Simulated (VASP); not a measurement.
ZrS2, 3 atoms in the cell. Symmetry: P-3m1, No. 164, trigonal system. The conventional cell has a = 3.689 Å, b = 3.689 Å, c = 6.752 Å, α = 90.00°, β = 90.00°, γ = 120.00°. Zr (site symmetry -3m) has 6 S at 2.57 Å within 3.4 Å. S (site symmetry 3m) has 3 Zr at 2.57 Å within 3.4 Å. 

```yaml
Program: VASP 6.6.1
Task: single point
Functional: PBE
Potentials_or_basis: VASP PAW PBE potentials, release 64 (Zr_sv, S)
Cutoff: 500 eV
k_mesh: 6 × 6 × 4
Occupations: gaussian, width 0.01 eV
Spin: no spin polarisation
Dipole_correction: no
Further_INCAR_settings: ALGO = Normal; EDIFF = 1e-06; NBANDS = 19
```

Potentials or basis: VASP PAW PBE potentials, release 64 (Zr_sv, S).

The run is started by

```bash
$ cat potpaw_PBE.64/Zr_sv/POTCAR potpaw_PBE.64/S/POTCAR > POTCAR
$ mpirun -np 1 vasp_std > vasp.out
```

Hardware: 1 thread of AMD EPYC 7R43 64-Core Processor (Zen 3), on a shared host.

Problem. How long does it take, and how much memory?

Solution. Run time: 38 s on 1 thread of AMD EPYC 7R43 64-Core Processor (Zen 3), on a shared host, peak memory 0.16 GiB. Counts: scf iterations 13, k points 24.
